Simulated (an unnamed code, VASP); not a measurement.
**Fe: VASP beside the unnamed code**

```
Fe
1.0
    -1.49656    1.49656    1.49656
     1.49656   -1.49656    1.49656
     1.49656    1.49656   -1.49656
Fe
1
Direct
  0.00000 0.00000 0.00000
```

Change from the starting cell: strain +0.040 along x and y, +0.040 along z, atoms carried along.

Alike in both runs: task single point; functional PBEsol; k mesh 24 × 24 × 24; occupations gaussian, width 0.15 eV; collinear spin.

```csv
,VASP,unnamed code
version,VASP 6.6.1,unnamed code
potentials or method,"VASP PAW PBE potentials, release 64 (Fe)","scalar-relativistic, plane waves, PAW"
plane-wave cutoff (eV),520,420
valence electrons in the cell,8,16
```

The unnamed code gave:

| Item | Value |
| --- | --- |
| gap on the k mesh at the Fermi level (eV) | none |
| pressure (GPa) | -25.0 |
| net moment per atom (μB) | 2.59 |
| size of the moment on the site where the two differ most (μB) | 2.66 |

Problem. Estimate VASP's values.

Solution. gap on the k mesh at the Fermi level (eV): none; pressure (GPa): -24.8; net moment per atom (μB): 2.60; size of the moment on the site where the two differ most (μB): 2.61.

VASP's potentials were made for PBE, not for PBEsol. Site moments also hang on the region over which each program counts them. A gap of «none» marks a metal or a gap that the smearing closes. VASP's potentials hold 8 valence electrons a cell and the unnamed code's 16, so a difference there can come from the potentials and not from the codes.

How long it took:

|  | VASP | unnamed code |
| --- | --- | --- |
| wall time | not given | 13 s |
| run on | 1 core | 1 thread |
| processor | Intel Xeon Platinum 8259CL (Skylake/Cascade Lake) | Arm Neoverse V2 |
| launch command | `mpirun -np 1 vasp_std > vasp.out` | `dft run input.yaml --threads 1 --pin off --max-ram 2560MiB --backend cpu --events-out ev --progress --plain --runs-dir out` |

Each time is that of a single run on a shared host, so it is rough. A run may also have computed things that aren't shown. The unnamed code was a development build. These times show the scale of the cost.
